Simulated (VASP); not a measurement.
# PtSe2 in VASP: further runs

PtSe2 is run at these levels: PBE; tasks: single point, relaxation of cell and atoms.

Program: VASP 6.6.1. These are calculated values, not measurements. Logs are shortened: lines on timing, memory, paths and dates and some standing lists are left out, and cuts for length are marked.

**1. The cell of the first run**

The structure is orthorhombic, space group Cmm2 (No. 35). Conventional cell: a = 5.426 Å, b = 7.388 Å, c = 3.709 Å, α = 90.00°, β = 90.00°, γ = 90.00°. Within 3.3 Å of Pt (site symmetry mm2) lie 4 Se at 2.48 Å. Se (site symmetry 2) has 2 Pt at 2.48 Å and 2 Se at 2.71 Å within 3.3 Å.

The cell was generated, and may not be a known phase.

**2. Single point, PBE**

Input file INCAR:

```
  PREC = Accurate
  ENCUT = 520
  EDIFF = 1E-6
  ISMEAR = 0
  SIGMA = 0.1
  LREAL = False
  LASPH = True
  NELM = 80
  ALGO = Normal
  ISIF = 2
  LWAVE = False
  LCHARG = True
  GGA = PE
  LELF = True
  LVHAR = True
  NBANDS = 18
```

Input file KPOINTS:

```
Automatic mesh
0
Gamma
  4 4 6
```

Input file POSCAR:

```
PtSe2
1.0
    2.7130915752     -3.6940126989      0.0000000000
    2.7130915752      3.6940126989      0.0000000000
    0.0000000000      0.0000000000      3.7094250778
Pt Se
1 2
Direct
    0.0000000000      0.0000000000      0.4060164866
    0.5000000000      0.0000000000      0.6649789917
    0.0000000000      0.5000000000      0.6649789917
```

Potentials or basis: VASP PAW PBE potentials, release 64 (Pt, Se).

On the command line:

```bash
$ cat potpaw_PBE.64/Pt/POTCAR potpaw_PBE.64/Se/POTCAR > POTCAR
$ mpirun -np 1 vasp_std > vasp.out
```

OUTCAR:

```text
PREC = Accurate
   ENCUT = 520
   EDIFF = 1E-6
   ISMEAR = 0
   LREAL = False
   LASPH = True
   NELM = 80
   ISIF = 2
   GGA = PE

 ion  position               nearest neighbor table
   1  0.000  0.000  0.406-   2 2.48   3 2.48   3 2.48   2 2.48
   2  0.500  0.000  0.665-   1 2.48   1 2.48   3 2.71   3 2.71
   3  0.000  0.500  0.665-   1 2.48   1 2.48   2 2.71   2 2.71

  LATTYP: Found a base centered orthorhombic cell.
 ALAT       =     5.4261831504
 B/A-ratio  =     1.3615510559
 C/A-ratio  =     0.6836159000

  Lattice vectors:

 A1 = (   2.7130915752,  -3.6940126989,   0.0000000000)
 A2 = (   2.7130915752,   3.6940126989,   0.0000000000)
 A3 = (   0.0000000000,   0.0000000000,   3.7094250778)

Analysis of symmetry for initial positions (statically):
=====================================================================
 Subroutine PRICEL returns:
 Original cell was already a primitive cell.

 Routine SETGRP: Setting up the symmetry group for a
 base centered orthorhombic supercell.

 Subroutine GETGRP returns: Found  4 space group operations
 (whereof  4 operations were pure point group operations)
 out of a pool of  8 trial point group operations.

The static configuration has the point symmetry C_2v.

Analysis of symmetry for dynamics (positions and initial velocities):
=====================================================================
 Subroutine PRICEL returns:
 Original cell was already a primitive cell.

 Routine SETGRP: Setting up the symmetry group for a
 base centered orthorhombic supercell.

 Subroutine GETGRP returns: Found  4 space group operations
 (whereof  4 operations were pure point group operations)
 out of a pool of  8 trial point group operations.

The dynamic configuration has the point symmetry C_2v.

 Subroutine INISYM returns: Found  4 space group operations
 (whereof  4 operations are pure point group operations),
 and found     1 'primitive' translations

----------------------------------------------------------------------------------------

                                     Primitive cell

  volume of cell :      74.3532

  direct lattice vectors                    reciprocal lattice vectors
     2.713091575 -3.694012699  0.000000000     0.184291605 -0.135354164  0.000000000
     2.713091575  3.694012699  0.000000000     0.184291605  0.135354164  0.000000000
     0.000000000  0.000000000  3.709425078     0.000000000  0.000000000  0.269583555

  length of vectors
     4.583295290  4.583295290  3.709425078     0.228657266  0.228657266  0.269583555

  position of ions in fractional coordinates (direct lattice)
     0.000000000  0.000000000  0.406016487
     0.500000000  0.000000000  0.664978992
     0.000000000  0.500000000  0.664978992

  ion indices of the primitive-cell ions
   primitive index   ion index
                 1           1
                 2           2
                 3           3

----------------------------------------------------------------------------------------

 KPOINTS: Automatic mesh

Automatic generation of k-mesh.
 Grid dimensions read from file:
 generate k-points for:    4    4    6

 Generating k-lattice:

  Cartesian coordinates                     Fractional coordinates (reciprocal lattice)
     0.046072901 -0.033838541  0.000000000     0.250000000  0.000000000  0.000000000
     0.046072901  0.033838541  0.000000000     0.000000000  0.250000000  0.000000000
     0.000000000  0.000000000  0.044930593     0.000000000  0.000000000  0.166666667

  Length of vectors
     0.057164316  0.057164316  0.044930593

  Shift w.r.t. Gamma in fractional coordinates (k-lattice)
     0.000000000  0.000000000  0.000000000

 Subroutine IBZKPT returns following result:
 ===========================================

 Found     28 irreducible k-points:

 Following reciprocal coordinates:
            Coordinates               Weight
  0.000000  0.000000  0.000000      1.000000
  0.250000  0.000000  0.000000      4.000000
  0.500000  0.000000  0.000000      2.000000
  0.250000  0.250000  0.000000      2.000000
  0.500000  0.250000  0.000000      4.000000
 -0.250000  0.250000  0.000000      2.000000
[... 16 lines left out ...]
  0.250000  0.000000  0.500000      4.000000
  0.500000  0.000000  0.500000      2.000000
 [... further k-points ...]
   k-points           NKPTS =     28   k-points in BZ     NKDIM =     28   number of bands    NBANDS=     18
   number of dos      NEDOS =    301   number of ions     NIONS =      3
   total plane-waves  NPLWV =  36288
   dimension x,y,z NGX =    36 NGY =   36 NGZ =   28
   dimension x,y,z NGXF=    72 NGYF=   72 NGZF=   56
   ions per type =               1   2
   NGX,Y,Z   is equivalent  to a cutoff of  13.06, 13.06, 12.55 a.u.
   NGXF,Y,Z  is equivalent  to a cutoff of  26.12, 26.12, 25.10 a.u.
 SYSTEM =  unknown system
   PREC   = accura    normal or accurate (medium, high low for compatibility)
   ISTART =      0    job   : 0-new  1-cont  2-samecut
   ICHARG =      2    charge: 1-file 2-atom 10-const
   ISPIN  =      1    spin polarized calculation?
   LNONCOLLINEAR =      F non collinear calculations
   LSORBIT =      F    spin-orbit coupling
   LASPH  =      T    aspherical Exc in radial PAW
   ENCUT  =  520.0 eV  38.22 Ry    6.18 a.u.   8.52  8.52  6.90*2*pi/ulx,y,z
   NELM   =     80;   NELMIN=  2; NELMDL= -5     # of ELM steps
   EDIFF  = 0.1E-05   stopping-criterion for ELM
   LREAL  =      F    real-space projection
   EDIFFG = 0.1E-04   stopping-criterion for IOM
   NSW    =      0    number of steps for IOM
   IBRION =     -1    ionic relax: 0-MD 1-quasi-New 2-CG
   NFREE  =      0    steps in history (QN), initial steepest desc. (CG)
   ISIF   =      2    stress and relaxation
   ISYM   =      2    0-nonsym 1-usesym 2-fastsym
   POTIM  = 0.5000    time-step for ionic-motion
   TEBEG  =    0.0;   TEEND  =   0.0 temperature during run
   PSTRESS=    0.0 pullay stress
   NELECT =      22.0000    total number of electrons
   NUPDOWN=      -1.0000    fix difference up-down
   EMIN   =  10.00;   EMAX   =-10.00  energy-range for DOS
   EFERMI =   0.00;   METHOD = LEGACY
   ISMEAR =     0;   SIGMA  =   0.10  broadening in eV -4-tet -1-fermi 0-gaus
   EFERMI_NEDOS =   21; number of points for ismear=-14 and -15
   IALGO  =     38    algorithm
   IMIX   =      4    mixing-type and parameters
     AMIX     =   0.40;   BMIX     =  1.00
     AMIX_MAG =   1.60;   BMIX_MAG =  1.00
  volume/ion in A,a.u.               =      24.78       167.25
  Fermi-wavevector in a.u.,A,eV,Ry     =   1.090894  2.061491 16.191611  1.190050
  Thomas-Fermi vector in A             =   2.227128
   LORBIT       =      0    0 simple, 1 ext, 2 COOP (PROOUT), +10 PAW based schemes
   GGA     = PE    functional components
   LHFCALC =     F    Hartree Fock is set to
   AEXX    =    0.0000 exact exchange contribution
   IVDW    =     0    specifies the selected vdW correction
   LEPSILON=     F    determine dielectric tensor
   LRPA    =     F    only Hartree local field effects (RPA)
 non-spin polarized calculation
 Gauss-broadening in eV      SIGMA  =   0.10
  energy-cutoff  :      520.00
  volume of cell :       74.35
 maximum number of plane-waves:      2022
 NGX is ok and might be reduce to    36

 number of electron      22.0000001 magnetization

 Free energy of the ion-electron system (eV)
  ---------------------------------------------------
  ext. energy  EPLUGINS =         0.00000000
  ---------------------------------------------------
  free energy    TOTEN  =       -12.56499401 eV

  energy without entropy =      -12.55551232  energy(sigma->0) =      -12.56025317

 E-fermi :   3.7126     XC(G=0):  -9.5544

 val. band max:        3.6907316842   @ k =   0.2500   0.2500   0.0000
 cond. band min:       3.7288231208   @ k =  -0.2500   0.2500   0.0000
 fundamental gap:      0.0380914367
 Fermi energy:         3.7125947324

 k-point     1 :       0.0000    0.0000    0.0000
  band No.  band energies     occupation
      1     -11.0504      2.00000
      2      -8.0781      2.00000
      3      -2.5677      2.00000
      4      -0.3753      2.00000
      5      -0.1170      2.00000
      6       0.6471      2.00000
[... 10 lines left out ...]
     17      12.9768      0.00000
     18      13.5236      0.00000

 k-point     2 :       0.2500    0.0000    0.0000
  band No.  band energies     occupation
      1     -10.7002      2.00000
      2      -8.6306      2.00000
      3      -2.1117      2.00000
      4      -0.5848      2.00000
      5      -0.1808      2.00000
      6       0.3107      2.00000
[... 10 lines left out ...]
     17      12.3043      0.00000
     18      14.1949      0.00000

 k-point     3 :       0.5000    0.0000    0.0000
  band No.  band energies     occupation
      1      -9.9090      2.00000
      2      -9.5982      2.00000
      3      -1.8484      2.00000
      4      -0.7020      2.00000
      5      -0.0443      2.00000
      6       0.4312      2.00000
[... 10 lines left out ...]
     17      12.3461      0.00000
     18      13.9755      0.00000

 k-point     4 :       0.2500    0.2500    0.0000
  band No.  band energies     occupation
      1      -9.9786      2.00000
      2      -9.5148      2.00000
      3      -1.6058      2.00000
      4      -1.2402      2.00000
      5      -0.0827      2.00000
      6       0.3668      2.00000
[... 10 lines left out ...]
     17      11.6089      0.00000
     18      13.8386      0.00000

 k-point     5 :       0.5000    0.2500    0.0000
  band No.  band energies     occupation
      1     -10.2889      2.00000
      2      -8.7907      2.00000
      3      -2.7549      2.00000
      4      -1.1820      2.00000
      5      -0.9045      2.00000
      6       0.5116      2.00000
[... 10 lines left out ...]
     17      12.1163      0.00000
     18      13.2130      0.00000

 k-point     6 :      -0.2500    0.2500    0.0000
  band No.  band energies     occupation
      1     -10.7621      2.00000
      2      -8.0829      2.00000
      3      -3.1878      2.00000
      4      -0.9641      2.00000
      5      -0.6497      2.00000
      6       0.1256      2.00000
[... 10 lines left out ...]
     17      12.9050      0.00000
     18      13.3509      0.00000

 k-point     7 :       0.5000    0.5000    0.0000
  band No.  band energies     occupation
      1     -10.4259      2.00000
      2      -8.0884      2.00000
      3      -3.8211      2.00000
      4      -1.8759      2.00000
      5      -0.9136      2.00000
      6       0.8126      2.00000
[... 10 lines left out ...]
     17      12.5718      0.00000
     18      12.8324      0.00000

 k-point     8 :       0.0000    0.0000    0.1667
  band No.  band energies     occupation
      1     -10.9565      2.00000
      2      -8.0011      2.00000
      3      -2.5927      2.00000
      4      -0.6673      2.00000
      5      -0.2361      2.00000
      6       0.6620      2.00000
[... 10 lines left out ...]
     17      11.5314      0.00000
     18      13.2242      0.00000
[... 229 lines left out ...]
     17      13.1606      0.00000
     18      14.1473      0.00000

 k-point    20 :      -0.2500    0.2500    0.3333
  band No.  band energies     occupation
      1     -10.5086      2.00000
      2      -7.8637      2.00000
      3      -3.0526      2.00000
      4      -0.9076      2.00000
      5      -0.8459      2.00000
      6      -0.4325      2.00000
[... 10 lines left out ...]
     17      12.4827      0.00000
     18      12.6878      0.00000

 k-point    21 :       0.5000    0.5000    0.3333
  band No.  band energies     occupation
      1     -10.2306      2.00000
      2      -7.8917      2.00000
      3      -3.3788      2.00000
      4      -1.4144      2.00000
      5      -0.7776      2.00000
      6      -0.1863      2.00000
[... 10 lines left out ...]
     17      12.9766      0.00000
     18      14.4529      0.00000

 k-point    22 :       0.0000    0.0000    0.5000
  band No.  band energies     occupation
      1     -10.6465      2.00000
      2      -7.7497      2.00000
      3      -2.6742      2.00000
      4      -1.8689      2.00000
      5      -0.5348      2.00000
      6       0.1321      2.00000
[... 10 lines left out ...]
     17      10.4684      0.00000
     18      10.9477      0.00000

 k-point    23 :       0.2500    0.0000    0.5000
  band No.  band energies     occupation
      1     -10.3170      2.00000
      2      -8.3266      2.00000
      3      -2.1906      2.00000
      4      -1.4472      2.00000
      5      -0.8019      2.00000
      6       0.3850      2.00000
[... 10 lines left out ...]
     17      10.5862      0.00000
     18      11.5690      0.00000

 k-point    24 :       0.5000    0.0000    0.5000
  band No.  band energies     occupation
      1      -9.5254      2.00000
      2      -9.3276      2.00000
      3      -1.4117      2.00000
      4      -1.0729      2.00000
      5      -0.8840      2.00000
      6       0.0180      2.00000
[... 10 lines left out ...]
     17      12.3149      0.00000
     18      13.2035      0.00000

 [... further k-points ...]

------------------------ aborting loop because EDIFF is reached ----------------------------------------

  FORCE on cell =-STRESS in cart. coord.  units (eV):
  Direction    XX          YY          ZZ          XY          YZ          ZX
  --------------------------------------------------------------------------------------
  -------------------------------------------------------------------------------------
  Total        0.0028001     -0.0019478      0.0117885      0.0000000      0.0000000      0.0000000
  in kB        0.0603382     -0.0419721      0.2540208      0.0000000      0.0000000      0.0000000
  external PRESSURE =       0.0907956 kB  Pullay stress =       0.0000000 kB

 VOLUME and BASIS-vectors are now :
 -----------------------------------------------------------------------------
  energy-cutoff  :      520.00
  volume of cell :       74.35
      direct lattice vectors                 reciprocal lattice vectors
     2.713091575 -3.694012699  0.000000000     0.184291605 -0.135354164  0.000000000
     2.713091575  3.694012699  0.000000000     0.184291605  0.135354164  0.000000000
     0.000000000  0.000000000  3.709425078     0.000000000  0.000000000  0.269583555

 POSITION                                       TOTAL-FORCE (eV/Angst)
 -----------------------------------------------------------------------------------
      0.00000      0.00000      1.50609        -0.000000      0.000000     -0.026420
      1.35655     -1.84701      2.46669         0.000000      0.000000      0.013210
      1.35655      1.84701      2.46669         0.000000     -0.000000      0.013210
 -----------------------------------------------------------------------------------
    total drift:                               -0.000000     -0.000000      0.000135

  FREE ENERGIE OF THE ION-ELECTRON SYSTEM (eV)
  ---------------------------------------------------
  free  energy   TOTEN  =       -12.5649940141 eV

  energy  without entropy=      -12.5555123242  energy(sigma->0) =      -12.56025317
```

It took 14 s on 1 thread of Intel Xeon 6975P-C (Granite Rapids), shared host; peak memory 0.19 GiB.

What came out:

* Free energy: -12.5650 eV
* Pressure: 0.0 GPa
* Largest force: 0.026 eV/Å
* Band gap on the k mesh: zero (bands 11 and 12 overlap by 0.88 eV)

Forces in eV/Å, atoms in the order of the input:
```
Pt   0.000  0.000 -0.026
Se   0.000  0.000  0.013
Se   0.000  0.000  0.013
```

Levels at points of the mesh, in eV from the Fermi level:
```
           k point  band 8  band 9  band 10  band 11  band 12  band 13  band 14  band 15
(0.00, 0.00, 0.00)   -2.52   -1.03    -0.71    -0.53     1.71     1.98     3.69     4.44
(0.50, 0.00, 0.00)   -1.99   -1.72    -0.75    -0.57    -0.03     1.46     4.19     6.27
(0.50, 0.50, 0.00)   -2.06   -1.40    -1.29     0.32     2.33     4.83     5.25     6.41
(0.00, 0.00, 0.50)   -2.70   -1.12     0.33     0.41     1.13     3.27     3.93     5.60
(0.50, 0.00, 0.50)   -1.64   -1.26    -1.24    -0.41     0.25     0.49     3.67     6.21
(0.50, 0.50, 0.50)   -1.87   -1.85    -1.54    -1.17     0.75     2.21     4.68     5.21
```

Caveat: spin-orbit coupling is left out, which moves the levels of the heavy elements.

**3. Single point, PBE**

Input file INCAR:

```
  PREC = Accurate
  ENCUT = 520
  EDIFF = 1E-7
  ISMEAR = 0
  SIGMA = 0.1
  LREAL = False
  LASPH = True
  NELM = 100
  ALGO = Normal
  ISIF = 2
  LWAVE = False
  LCHARG = False
  GGA = PE
  NBANDS = 31
```

Input file KPOINTS:

```
regular mesh
0
Gamma
  4 4 4
```

Input file POSCAR:

```
PtSe2
1.0
    5.3849421856      0.0000000000      0.0000000000
    0.0000000000      7.5646740272      0.0000000000
    0.0000000000      0.0000000000      3.6797401780
Pt Se
2 4
Direct
    0.0000000000      0.0000000000      0.4206393488
    0.5000000000      0.5000000000      0.4206393488
    0.2493932868      0.7497647516      0.6576675606
    0.7506067132      0.2502352484      0.6576675606
    0.2506067132      0.2497647516      0.6576675606
    0.7493932868      0.7502352484      0.6576675606
```

Potentials or basis: VASP PAW PBE potentials, release 64 (Pt, Se).

On the command line:

```bash
$ cat potpaw_PBE.64/Pt/POTCAR potpaw_PBE.64/Se/POTCAR > POTCAR
$ mpirun -np 1 vasp_std > vasp.out
```

Wall time 57 s (1 thread of Intel Xeon 6975P-C (Granite Rapids), shared host); peak memory 0.29 GiB.

It converged, with:

* Free energy: -25.1690 eV
* Pressure: 0.0 GPa
* Largest force: 0.005 eV/Å
* Band gap on the k mesh: zero (bands 22 and 23 overlap by 0.82 eV)

Forces in eV/Å, atoms in the order of the input:
```
Pt   0.000  0.000  0.005
Pt   0.000  0.000  0.005
Se   0.002  0.000 -0.003
Se  -0.002  0.000 -0.003
Se  -0.002  0.000 -0.003
Se   0.002  0.000 -0.003
```

Levels at points of the mesh, in eV from the Fermi level:
```tsv
k point	band 19	band 20	band 21	band 22	band 23	band 24	band 25	band 26
(0.00, 0.00, 0.00)	-0.88	-0.53	-0.51	0.55	1.93	2.07	2.52	3.96
(0.50, 0.00, 0.00)	-0.52	-0.52	-0.34	-0.34	0.06	0.06	1.77	1.77
(0.00, 0.50, 0.00)	-0.53	-0.53	0.15	0.15	1.76	1.76	3.27	3.27
(0.50, 0.50, 0.00)	-0.57	-0.57	-0.48	-0.48	0.10	0.10	1.55	1.55
(0.00, 0.00, 0.50)	-0.82	-0.78	0.24	0.35	1.04	1.13	2.46	3.20
(0.50, 0.00, 0.50)	-0.73	-0.73	-0.69	-0.69	-0.17	-0.17	2.46	2.46
(0.00, 0.50, 0.50)	-1.39	-1.39	-0.70	-0.70	2.03	2.03	2.80	2.80
(0.50, 0.50, 0.50)	-0.85	-0.85	-0.29	-0.29	0.38	0.38	0.47	0.47
```

Caveat: the k points lie up to 0.43 Å⁻¹ apart, too coarse for converged energies and pressures of a metal; spin-orbit coupling is left out, which moves the levels of the heavy elements.

(Continued in part 2 of 2.)

The gap in the log of VASP goes by the Fermi energy; the results here count the filled bands.